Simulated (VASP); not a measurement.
Input of a VASP 6.6.1 run:

INCAR

```
SYSTEM = Cu
ALGO = Normal
DIPOL = 0.5 0.5 0.500
EDIFF = 1E-6
ENCUT = 520
GGA = PS
IDIPOL = 3
ISIF = 2
ISMEAR = 1
LASPH = .True.
LCHARG = .False.
LDIPOL = .True.
LREAL = .False.
LWAVE = .False.
NBANDS = 48
NELM = 60
PREC = Accurate
SIGMA = 0.1
```

The input KPOINTS:

```
k-points
0
Gamma
  15 15 1
  0 0 0
```

File POSCAR:

```
Cu
1.0
    2.5526554801      0.0000000000      0.0000000000
    1.2763277401      2.2106644929      0.0000000000
    0.0000000000      0.0000000000     28.5054068310
Cu
7
Direct
    0.0000000000      0.0000000000      0.2864134766
    0.3333333333      0.3333333333      0.3570688288
    0.6666666667      0.6666666667      0.4284569639
    0.0000000000      0.0000000000      0.5000000034
    0.3333333333      0.3333333333      0.5715430442
    0.6666666667      0.6666666667      0.6429311738
    0.0000000000      0.0000000000      0.7135865093
```

Potentials or basis: VASP PAW PBE potentials, release 64 (Cu).

Run with:

```bash
$ cat potpaw_PBE.64/Cu/POTCAR > POTCAR
$ mpirun -np 1 vasp_std > vasp.out
```

Q: Estimate the largest force.

A: 0.035 eV/Å.

Q: Estimate the band gap on the k mesh.

A: Zero (an odd number of electrons rules out a gap without spin polarisation).

Forces on the atoms (eV/Å):
```
Cu   0.000  0.000 -0.035
Cu   0.000  0.000  0.008
Cu   0.000  0.000  0.004
Cu   0.000  0.000  0.000
Cu   0.000  0.000 -0.004
Cu   0.000  0.000 -0.008
Cu   0.000  0.000  0.035
```

Caveat: the PAW data sets were made with another functional, which shifts forces and pressure a little.

Timing: the PBEsol single point behind this (7 atoms in its input) took 5.3 min of wall time on one MPI rank of Intel Xeon Platinum 8259CL (Skylake/Cascade Lake). The host was shared with other jobs.
